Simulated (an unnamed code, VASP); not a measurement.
# One calculation of As3P13, two programs

```
As P
1.0
     1.68742    5.15149    4.21491
     1.68783    5.17763   -4.24636
    -5.09704    5.17537   -0.01542
As P
3 13
Direct
  0.11225 0.05450 0.06775
  0.87431 0.79616 0.55714
  0.43816 0.99443 0.79603
  0.61410 0.53696 0.04876
  0.36251 0.30502 0.54219
  0.57590 0.00852 0.19876
  0.08328 0.51064 0.19572
  0.33234 0.75557 0.69384
  0.83078 0.25872 0.69895
  0.13114 0.21102 0.44848
  0.62975 0.70680 0.44309
  0.87661 0.95929 0.95090
  0.38135 0.45727 0.94350
  0.65660 0.24443 0.29946
  0.18483 0.72443 0.30210
  0.91609 0.47625 0.81334
```

Alike in both runs: functional PBE; dispersion D3(BJ); k mesh 4 × 4 × 4; occupations gaussian, width 0.1 eV; no spin polarisation.

The unnamed code relaxed the structure, and its values are those at the end. VASP's run is a single point on that final structure, the one shown.

|  | VASP | unnamed code |
| --- | --- | --- |
| version | VASP 6.6.1 | unnamed code |
| potentials or method | VASP PAW PBE potentials, release 64 (As_d, P) | scalar-relativistic, plane waves, PAW |
| plane-wave cutoff (eV) | 510 | 420 |
| valence electrons in the cell | 110 | 110 |

|  | VASP | unnamed code | unnamed code less VASP |
| --- | --- | --- | --- |
| gap on the k mesh at the Fermi level (eV) | 0.06 | 0.04 | -0.018 |
| least direct gap on the mesh (eV) | 0.06 | 0.04 | -0.018 |
| pressure (GPa) | -0.3 | 0.0 | +0.25 |
| rms of the force components (eV/Å) | 0.028 | 0.009 | -0.0190 |

How long it took:

- unnamed code: 100 s of wall time on 4 threads of an Intel Xeon Platinum 8488C (Sapphire Rapids), started by `dft run input.yaml --threads 4 --pin off --max-ram 10240MiB --backend cpu --events-out ev --progress --plain --runs-dir out`.

Each time is that of a single run on a host shared with other jobs, which can slow it. The unnamed code's time covers its whole relaxation, of 7 steps. The unnamed code was a development build.
